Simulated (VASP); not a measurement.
# Ge (Fd-3m) in VASP: notebook

The runs below take Ge through single point, with PBE.

All numbers are computed with VASP 6.6.1; they aren't measurements. Logs are shortened: lines on timing, memory, paths and dates and some standing lists are left out, and cuts for length are marked.

### 1 The cell of the first run

Symmetry: Fd-3m, No. 227, cubic system. The conventional cell has a = 5.761 Å, b = 5.761 Å, c = 5.761 Å, α = 90.00°, β = 90.00°, γ = 90.00°. Within 3.3 Å of Ge (site symmetry -43m) lie 4 Ge at 2.49 Å.

### 2 Single point, PBE

File INCAR:

```
SYSTEM = Ge
PREC = Accurate
ENCUT = 520
EDIFF = 1E-6
ISMEAR = -1
SIGMA = 0.02
LREAL = .False.
LASPH = .True.
NELM = 80
ALGO = Normal
ISIF = 2
LWAVE = .False.
LCHARG = .True.
GGA = PE
LELF = .True.
LVHAR = .True.
NBANDS = 51
```

File KPOINTS:

```
Automatic mesh
0
Gamma
  9 9 3
  0 0 0
```

File POSCAR:

```
Ge
1.0
    0.0000000000      2.8804751514     -2.8804751514
   -2.8804751514      0.0000000000      2.8804751514
    5.7609503028      5.7609503028      5.7609503028
Ge
6
Direct
    0.3333333330      0.6666666670      0.2083333330
    0.6666666670      0.3333333330      0.5416666670
    0.0000000000      0.0000000000      0.8750000000
    0.0000000000      0.0000000000      0.1250000000
    0.3333333330      0.6666666670      0.4583333330
    0.6666666670      0.3333333330      0.7916666670
```

Potentials or basis: VASP PAW PBE potentials, release 64 (Ge_d).

On the command line:

```console
> cat potpaw_PBE.64/Ge_d/POTCAR > POTCAR
> mpirun -np 1 vasp_std > vasp.out
```

OUTCAR:

```text
SYSTEM = Ge
   PREC = Accurate
   ENCUT = 520
   EDIFF = 1E-6
   ISMEAR = -1
   LREAL = .False.
   LASPH = .True.
   NELM = 80
   ISIF = 2
   GGA = PE

 ion  position               nearest neighbor table
   1  0.333  0.667  0.208-   4 2.49   4 2.49   5 2.49   4 2.49
   2  0.667  0.333  0.542-   5 2.49   6 2.49   5 2.49   5 2.49
   3  0.000  0.000  0.875-   6 2.49   4 2.49   6 2.49   6 2.49
   4  0.000  0.000  0.125-   1 2.49   1 2.49   3 2.49   1 2.49
   5  0.333  0.667  0.458-   2 2.49   1 2.49   2 2.49   2 2.49
   6  0.667  0.333  0.792-   3 2.49   2 2.49   3 2.49   3 2.49

  LATTYP: Found a hexagonal cell.
 ALAT       =     4.0736070252
 C/A-ratio  =     2.4494897428

  Lattice vectors:

 A1 = (   0.0000000000,   2.8804751514,  -2.8804751514)
 A2 = (  -2.8804751514,   0.0000000000,   2.8804751514)
 A3 = (   5.7609503028,   5.7609503028,   5.7609503028)

Analysis of symmetry for initial positions (statically):
=====================================================================
 Subroutine PRICEL returns following result:

  LATTYP: Found a face centered cubic cell.
 ALAT       =     5.7609502970

  Lattice vectors:

 A1 = (   2.8804751485,   2.8804751485,   0.0000000000)
 A2 = (  -0.0000000029,   2.8804751485,   2.8804751514)
 A3 = (   2.8804751572,   0.0000000058,   2.8804751514)

   3 primitive cells build up your supercell.

 Routine SETGRP: Setting up the symmetry group for a
 hexagonal supercell.

 Subroutine GETGRP returns: Found 12 space group operations
 (whereof 12 operations were pure point group operations)
 out of a pool of 24 trial point group operations.

The static configuration has the point symmetry D_3d.

Analysis of symmetry for dynamics (positions and initial velocities):
=====================================================================
 Subroutine PRICEL returns following result:

  LATTYP: Found a face centered cubic cell.
 ALAT       =     5.7609502970

  Lattice vectors:

 A1 = (   2.8804751485,   2.8804751485,   0.0000000000)
 A2 = (  -0.0000000029,   2.8804751485,   2.8804751514)
 A3 = (   2.8804751572,   0.0000000058,   2.8804751514)

   3 primitive cells build up your supercell.

 Routine SETGRP: Setting up the symmetry group for a
 hexagonal supercell.

 Subroutine GETGRP returns: Found 12 space group operations
 (whereof 12 operations were pure point group operations)
 out of a pool of 24 trial point group operations.

The dynamic configuration has the point symmetry D_3d.

 Subroutine INISYM returns: Found 12 space group operations
 (whereof 12 operations are pure point group operations),
 and found     3 'primitive' translations

----------------------------------------------------------------------------------------

                                     Primitive cell

  volume of cell :      47.7994

  direct lattice vectors                    reciprocal lattice vectors
     2.880475149  2.880475149  0.000000000     0.173582473  0.173582474 -0.173582473
    -0.000000003  2.880475149  2.880475151    -0.173582473  0.173582473  0.173582473
     2.880475157  0.000000006  2.880475151     0.173582473 -0.173582473  0.173582473

  length of vectors
     4.073607021  4.073607023  4.073607029     0.300653663  0.300653662  0.300653662

  position of ions in fractional coordinates (direct lattice)
     0.875000000  0.875000000  0.875000000
     0.125000000  0.125000000  0.125000000

  ion indices of the primitive-cell ions
   primitive index   ion index
                 1           1
                 2           5

----------------------------------------------------------------------------------------

 KPOINTS: Automatic mesh

Automatic generation of k-mesh.
 Grid dimensions read from file:
 generate k-points for:    9    9    3

 Generating k-lattice:

  Cartesian coordinates                     Fractional coordinates (reciprocal lattice)
    -0.012857961  0.025715922 -0.012857961     0.111111111  0.000000000  0.000000000
    -0.025715922  0.012857961  0.012857961     0.000000000  0.111111111  0.000000000
     0.019286941  0.019286941  0.019286941     0.000000000  0.000000000  0.333333333

  Length of vectors
     0.031495443  0.031495443  0.033405962

  Shift w.r.t. Gamma in fractional coordinates (k-lattice)
     0.000000000  0.000000000  0.000000000

 Subroutine IBZKPT returns following result:
 ===========================================

 Found     31 irreducible k-points:

 Following reciprocal coordinates:
            Coordinates               Weight
  0.000000  0.000000  0.000000      1.000000
  0.111111  0.000000  0.000000      6.000000
  0.222222  0.000000  0.000000      6.000000
  0.333333  0.000000  0.000000      6.000000
  0.444444  0.000000  0.000000      6.000000
  0.111111  0.111111  0.000000      6.000000
[... 16 lines left out ...]
  0.222222  0.111111  0.333333     12.000000
 -0.111111  0.333333  0.333333     12.000000
 [... further k-points ...]
   k-points           NKPTS =     31   k-points in BZ     NKDIM =     31   number of bands    NBANDS=     51
   number of dos      NEDOS =    301   number of ions     NIONS =      6
   total plane-waves  NPLWV =  72000
   dimension x,y,z NGX =    30 NGY =   30 NGZ =   80
   dimension x,y,z NGXF=    60 NGYF=   60 NGZF=  160
   ions per type =               6
   NGX,Y,Z   is equivalent  to a cutoff of  12.24, 12.24, 13.33 a.u.
   NGXF,Y,Z  is equivalent  to a cutoff of  24.49, 24.49, 26.66 a.u.
 SYSTEM =  Ge
   PREC   = accura    normal or accurate (medium, high low for compatibility)
   ISTART =      0    job   : 0-new  1-cont  2-samecut
   ICHARG =      2    charge: 1-file 2-atom 10-const
   ISPIN  =      1    spin polarized calculation?
   LNONCOLLINEAR =      F non collinear calculations
   LSORBIT =      F    spin-orbit coupling
   LASPH  =      T    aspherical Exc in radial PAW
   ENCUT  =  520.0 eV  38.22 Ry    6.18 a.u.   7.57  7.57 18.55*2*pi/ulx,y,z
   NELM   =     80;   NELMIN=  2; NELMDL= -5     # of ELM steps
   EDIFF  = 0.1E-05   stopping-criterion for ELM
   LREAL  =      F    real-space projection
   EDIFFG = 0.1E-04   stopping-criterion for IOM
   NSW    =      0    number of steps for IOM
   IBRION =     -1    ionic relax: 0-MD 1-quasi-New 2-CG
   NFREE  =      0    steps in history (QN), initial steepest desc. (CG)
   ISIF   =      2    stress and relaxation
   ISYM   =      2    0-nonsym 1-usesym 2-fastsym
   POTIM  = 0.5000    time-step for ionic-motion
   TEBEG  =    0.0;   TEEND  =   0.0 temperature during run
   PSTRESS=    0.0 pullay stress
   NELECT =      84.0000    total number of electrons
   NUPDOWN=      -1.0000    fix difference up-down
   EMIN   =  10.00;   EMAX   =-10.00  energy-range for DOS
   EFERMI =   0.00;   METHOD = LEGACY
   ISMEAR =    -1;   SIGMA  =   0.02  broadening in eV -4-tet -1-fermi 0-gaus
   EFERMI_NEDOS =   21; number of points for ismear=-14 and -15
   IALGO  =     38    algorithm
   IMIX   =      4    mixing-type and parameters
     AMIX     =   0.40;   BMIX     =  1.00
     AMIX_MAG =   1.60;   BMIX_MAG =  1.00
  volume/ion in A,a.u.               =      23.90       161.28
  Fermi-wavevector in a.u.,A,eV,Ry     =   1.369788  2.588524 25.528874  1.876319
  Thomas-Fermi vector in A             =   2.495632
   LORBIT       =      0    0 simple, 1 ext, 2 COOP (PROOUT), +10 PAW based schemes
   GGA     = PE    functional components
   LHFCALC =     F    Hartree Fock is set to
   AEXX    =    0.0000 exact exchange contribution
   IVDW    =     0    specifies the selected vdW correction
   LEPSILON=     F    determine dielectric tensor
   LRPA    =     F    only Hartree local field effects (RPA)
 non-spin polarized calculation
  energy-cutoff  :      520.00
  volume of cell :      143.40
 maximum number of plane-waves:      3883
   NGX = 15   NGY = 15   NGZ = 37

 number of electron      83.9999935 magnetization

 Free energy of the ion-electron system (eV)
  ---------------------------------------------------
  ext. energy  EPLUGINS =         0.00000000
  ---------------------------------------------------
  free energy    TOTEN  =       -27.10196050 eV

  energy without entropy =      -27.10151345  energy(sigma->0) =      -27.10173697

 E-fermi :   4.4867     XC(G=0):  -9.6698

 val. band max:        4.4793489380   @ k =   0.0000   0.0000   0.0000
 cond. band min:       4.5288156029   @ k =   0.0000   0.0000   0.3333
 fundamental gap:      0.0494666649
 Fermi energy:         4.4867416335

 k-point     1 :       0.0000    0.0000    0.0000
  band No.  band energies     occupation
      1     -20.2858      2.00000
      2     -20.2858      2.00000
      3     -20.2858      2.00000
      4     -20.2858      2.00000
      5     -20.2671      2.00000
      6     -20.2664      2.00000
[... 43 lines left out ...]
     50       8.2022      0.00000
     51       8.2022      0.00000

 k-point     2 :       0.1111    0.0000    0.0000
  band No.  band energies     occupation
      1     -20.2934      2.00000
      2     -20.2906      2.00000
      3     -20.2904      2.00000
      4     -20.2851      2.00000
      5     -20.2730      2.00000
      6     -20.2704      2.00000
[... 43 lines left out ...]
     50       8.2857      0.00000
     51       8.3505      0.00000

 k-point     3 :       0.2222    0.0000    0.0000
  band No.  band energies     occupation
      1     -20.3004      2.00000
      2     -20.2991      2.00000
      3     -20.2947      2.00000
      4     -20.2890      2.00000
      5     -20.2827      2.00000
      6     -20.2772      2.00000
[... 43 lines left out ...]
     50       9.0425      0.00000
     51       9.0950      0.00000
[... 1027 lines left out ...]
 k-point    23 :       0.2222    0.1111    0.3333
  band No.  band energies     occupation
      1     -20.3086      2.00000
      2     -20.2990      2.00000
      3     -20.2952      2.00000
      4     -20.2890      2.00000
      5     -20.2887      2.00000
      6     -20.2855      2.00000
[... 43 lines left out ...]
     50       9.2745      0.00000
     51       9.2827      0.00000

 k-point    24 :      -0.1111    0.3333    0.3333
  band No.  band energies     occupation
      1     -20.3099      2.00000
      2     -20.2995      2.00000
      3     -20.2928      2.00000
      4     -20.2894      2.00000
      5     -20.2883      2.00000
      6     -20.2836      2.00000
[... 43 lines left out ...]
     50       9.8621      0.00000
     51       9.9095      0.00000

 [... further k-points ...]

------------------------ aborting loop because EDIFF is reached ----------------------------------------

  FORCE on cell =-STRESS in cart. coord.  units (eV):
  Direction    XX          YY          ZZ          XY          YZ          ZX
  --------------------------------------------------------------------------------------
  -------------------------------------------------------------------------------------
  Total       -0.0295995     -0.0295995     -0.0295995     -0.0191524     -0.0191524     -0.0191524
  in kB       -0.3307129     -0.3307129     -0.3307129     -0.2139882     -0.2139882     -0.2139882
  external PRESSURE =      -0.3307129 kB  Pullay stress =       0.0000000 kB

 VOLUME and BASIS-vectors are now :
 -----------------------------------------------------------------------------
  energy-cutoff  :      520.00
  volume of cell :      143.40
      direct lattice vectors                 reciprocal lattice vectors
     0.000000000  2.880475151 -2.880475151    -0.115721649  0.231443297 -0.115721649
    -2.880475151  0.000000000  2.880475151    -0.231443297  0.115721649  0.115721649
     5.760950303  5.760950303  5.760950303     0.057860824  0.057860824  0.057860824

 POSITION                                       TOTAL-FORCE (eV/Angst)
 -----------------------------------------------------------------------------------
     -0.72012      2.16036      2.16036        -0.002398     -0.002398     -0.002398
      2.16036      5.04083      2.16036        -0.002398     -0.002398     -0.002398
      5.04083      5.04083      5.04083        -0.002398     -0.002398     -0.002398
      0.72012      0.72012      0.72012         0.002398      0.002398      0.002398
      0.72012      3.60059      3.60059         0.002398      0.002398      0.002398
      3.60059      6.48107      3.60059         0.002398      0.002398      0.002398
 -----------------------------------------------------------------------------------
    total drift:                               -0.000000     -0.000000     -0.000000

  FREE ENERGIE OF THE ION-ELECTRON SYSTEM (eV)
  ---------------------------------------------------
  free  energy   TOTEN  =       -27.1019604999 eV

  energy  without entropy=      -27.1015134457  energy(sigma->0) =      -27.10173697
```

Wall time 4.1 min (1 thread of Intel Xeon 8259CL, shared host); peak memory 0.33 GiB.

What came out:

| Item | Value |
| --- | --- |
| Free energy | -27.1020 eV |
| Pressure | 0.0 GPa |
| Band gap on the k mesh | zero (filled and empty bands touch) |

Levels at points of the mesh, in eV from the Fermi level:
```tsv
k point	band 39	band 40	band 41	band 42	band 43	band 44	band 45	band 46
(0.00, 0.00, 0.00)	-1.10	-0.46	-0.01	-0.01	-0.01	0.24	0.24	2.52
```

Caveat: semilocal functionals underestimate gaps, and a narrow one can read as zero.

### 3 Single point, PBE

File INCAR:

```
PREC = Accurate
ENCUT = 520
EDIFF = 1E-7
ISMEAR = -1
SIGMA = 0.02
LREAL = False
LASPH = True
NELM = 60
ALGO = Normal
ISIF = 2
LWAVE = False
LCHARG = True
GGA = PE
LELF = True
LVHAR = True
NBANDS = 51
```

File KPOINTS:

```
Automatic mesh
0
Gamma
  9 9 3
```

POSCAR is that of step 2.

Potentials or basis: VASP PAW PBE potentials, release 64 (Ge_d).

On the command line:

```console
> cat potpaw_PBE.64/Ge_d/POTCAR > POTCAR
> mpirun -np 1 vasp_std > vasp.out
```

It took 4.6 min on 1 thread of Intel Xeon 8259CL, shared host; peak memory 0.33 GiB.

The run converged. Its results:

```
Free energy            : -27.1020 eV
Pressure               : 0.0 GPa
Band gap on the k mesh : zero (filled and empty bands touch)
```

Levels at points of the mesh, in eV from the Fermi level:
| k point | band 38 | band 39 | band 40 | band 41 | band 42 | band 43 | band 44 | band 45 | band 46 | band 47 |
| --- | --- | --- | --- | --- | --- | --- | --- | --- | --- | --- |
| (0.00, 0.00, 0.00) | -1.10 | -1.10 | -0.46 | -0.01 | -0.01 | -0.01 | 0.24 | 0.24 | 2.52 | 2.52 |

Caveat: semilocal functionals underestimate gaps, and a narrow one can read as zero.

The gap in the log of VASP goes by the Fermi energy; the results here count the filled bands.